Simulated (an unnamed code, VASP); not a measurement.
# TaF3 in VASP and in the unnamed code

```xyz
4
Lattice="3.9035 -0.0933 -0.0933 -0.0933 3.9035 -0.0933 -0.0933 -0.0933 3.9035" Properties=species:S:1:pos:R:3 pbc="T T T"
Ta    0.0000    0.0000    0.0000
F     1.9517   -0.0466   -0.0466
F    -0.0466    1.9517   -0.0466
F    -0.0466   -0.0466    1.9517
```

Alike in both runs: task single point; functional PBE; k mesh 14 × 14 × 14; occupations gaussian, width 0.15 eV; no spin polarisation.

```csv
,VASP,unnamed code
version,VASP 6.6.1,unnamed code
potentials or method,"VASP PAW PBE potentials, release 64 (Ta_pv, F)","scalar-relativistic, plane waves, PAW"
plane-wave cutoff (eV),520,420
valence electrons in the cell,32,34
```

|  | VASP | unnamed code | unnamed code less VASP |
| --- | --- | --- | --- |
| gap on the k mesh at the Fermi level (eV) | none | none | - |
| pressure (GPa) | 25.2 | 24.7 | -0.43 |
| traceless stress, the component that is largest in VASP (GPa) | -1.84 | -1.81 | +0.029 |

A gap of «none» marks a metal or a gap that the smearing closes. VASP's potentials hold 32 valence electrons a cell and the unnamed code's 34, so a difference there can come from the potentials and not from the codes.

Spin-orbit coupling is off throughout.

Cost of the runs:

|  | VASP | unnamed code |
| --- | --- | --- |
| wall time | not given | 28 s |
| run on | 1 core | 1 thread |
| processor | virtual AMD Turin | Arm Neoverse V1 |
| launch command | `mpirun -np 1 vasp_std > vasp.out` | `dft run input.yaml --threads 1 --pin off --max-ram 2560MiB --backend cpu --events-out ev --progress --plain --runs-dir out` |

Each run was timed once on a shared host, so it is rough. A time includes anything else that the run computed. The unnamed code was a development build. These times show the scale of the cost.
